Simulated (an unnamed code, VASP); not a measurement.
# MoRu2 in VASP and in the unnamed code

File INCAR:

```
SYSTEM = MoRu2
PREC     = Accurate       ! precision mode
ENCUT    = 600            ! plane-wave cutoff, eV
EDIFF    = 1E-7           ! SCF threshold, eV
ISMEAR   = 0              ! smearing method
SIGMA    = 0.1            ! smearing width, eV
LREAL    = .FALSE.        ! projectors in reciprocal space
LASPH    = .TRUE.         ! aspherical terms in the spheres
NELM     = 60             ! most SCF steps
ALGO     = Fast           ! electronic algorithm
ISIF     = 3              ! what is computed and relaxed
LWAVE    = .FALSE.        ! write WAVECAR
LCHARG   = .FALSE.        ! write CHGCAR
GGA      = PE             ! functional
IBRION   = 2              ! ionic algorithm
NSW      = 90             ! ionic steps
EDIFFG   = -0.04          ! ionic threshold
```

File KPOINTS:

```
Automatic mesh
0
G
  6 6 6
  0 0 0
```

File POSCAR:

```
MoRu2
1.0
    0.0000000000      2.7663890000      2.7663890000
    2.7663890000      0.0000000000      2.7663890000
    2.7663890000      2.7663890000      0.0000000000
Mo Ru
1 2
Direct
    0.0000000000      0.0000000000      0.0000000000
    0.7500000000      0.7500000000      0.7500000000
    0.2500000000      0.2500000000      0.2500000000
```

Input for the unnamed code:

```yaml
crystal:
  lattice:
    - [0.0, 2.766389, 2.766389]
    - [2.766389, 0.0, 2.766389]
    - [2.766389, 2.766389, 0.0]
  atoms:
    - { symbol: Mo, position: [0.0, 0.0, 0.0] }
    - { symbol: Ru, position: [0.75, 0.75, 0.75] }
    - { symbol: Ru, position: [0.25, 0.25, 0.25] }
basis:
  ecutwfc: 420
kpoints:
  mp_grid: { grid: [6, 6, 6] }
hamiltonian:
  xc: pbe
scf:
  occupations: { method: gaussian, width: 0.1 }
  lower_state_search: "off"
output:
  forces: true
  stress: true
  eigenvalues: true
relax:
  adjacent_minimum: "off"
  f_tol: 0.04
  max_steps: 70
  cell: { stress_tol: 0.4 }
```

Change from the starting cell: species swapped into the Ag2S type (Fm-3m, No. 225).

Alike in both runs: task relaxation of cell and atoms; functional PBE; k mesh 6 × 6 × 6; occupations gaussian, width 0.1 eV; no spin polarisation.

```csv
,VASP,unnamed code
version,VASP 6.6.1,unnamed code
potentials or method,"VASP PAW PBE potentials, release 64 (Mo_sv, Ru_pv), cutoff 600 eV","scalar-relativistic, plane waves, PAW"
valence electrons in the cell,42,46
```

VASP gave:

- gap on the k mesh at the Fermi level, each at its own relaxed structure (eV): none
- relaxed volume (Å³/atom): 16.95
- relaxed cell length with the largest relative difference (Å): 4.158

Task: What did the unnamed code give for the same quantities?

Result: gap on the k mesh at the Fermi level, each at its own relaxed structure (eV): none; relaxed volume (Å³/atom): 16.91; relaxed cell length with the largest relative difference (Å): 4.155.

A gap of «none» marks a metal or a gap that the smearing closes. VASP's potentials hold 42 valence electrons a cell and the unnamed code's 46, so a difference there can come from the potentials and not from the codes.

Noted on VASP's run: the volume moved by over 15 %.

Time and hardware:

- unnamed code: 9 s of wall time on 1 thread of an Intel Xeon Platinum 8259CL (Skylake/Cascade Lake), started by `dft run input.yaml --threads 1 --pin off --max-ram 2560MiB --backend cpu --events-out ev --progress --plain --runs-dir out`.

Each run was timed once on a shared host, so it is rough. The unnamed code's time covers its whole relaxation, of 5 steps. The unnamed code was a development build.
